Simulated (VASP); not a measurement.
A run of VASP 6.6.1:

File INCAR:

```
SYSTEM = CoNiO2
ALGO     = Normal         ! electronic algorithm
EDIFF    = 1E-6           ! SCF threshold, eV
ENCUT    = 700            ! plane-wave cutoff, eV
GGA      = PS             ! functional
GGA_COMPAT= .False.      
ISIF     = 2              ! what is computed and relaxed
ISMEAR   = -1             ! smearing method
ISPIN    = 2              ! spin polarisation
LASPH    = .True.         ! aspherical terms in the spheres
LCHARG   = .True.         ! write CHGCAR
LELF     = .True.         ! ELF
LMAXMIX  = 4              ! l up to which the mixer works
LORBIT   = 11             ! projections on sites
LREAL    = .False.        ! projectors in reciprocal space
LVHAR    = .True.       
LWAVE    = .False.        ! write WAVECAR
MAGMOM   = 1.5 3 0 0      ! initial moments
NBANDS   = 36             ! bands
NELM     = 200            ! most SCF steps
NUPDOWN  = 4.5            ! fixed moment
PREC     = Accurate       ! precision mode
SIGMA    = 0.05           ! smearing width, eV
```

File KPOINTS:

```
k-points
0
Gamma
  7 7 5
  0 0 0
```

POSCAR

```
CoNiO2
1.0
    3.0143330000      0.0000000000      0.0000000000
    0.0000000000      3.0143330000      0.0000000000
    0.0000000000      0.0000000000      4.2222850000
Ni Co O
1 1 2
Direct
    0.0000000000      0.0000000000      0.0000000000
    0.5000000000      0.5000000000      0.5000000000
    0.0000000000      0.0000000000      0.5000000000
    0.5000000000      0.5000000000      0.0000000000
```

Potentials or basis: VASP PAW PBE potentials, release 64 (Ni_sv_GW, Co_sv, O).

Run with:

```sh
$ cat potpaw_PBE.64/Ni_sv_GW/POTCAR potpaw_PBE.64/Co_sv/POTCAR potpaw_PBE.64/O/POTCAR > POTCAR
$ mpirun -np 1 vasp_std > vasp.out
```

Hardware: 1 thread of Intel(R) Xeon(R) Platinum 8259CL CPU @ 2.50GHz (Skylake/Cascade Lake) (shared host).

Question: How long does it take, and how much memory?

Answer: It took 4.6 min on 1 thread of Intel(R) Xeon(R) Platinum 8259CL CPU @ 2.50GHz (Skylake/Cascade Lake), on a shared host, peak memory 0.28 GiB. Counts: scf iterations 28, k points 30.
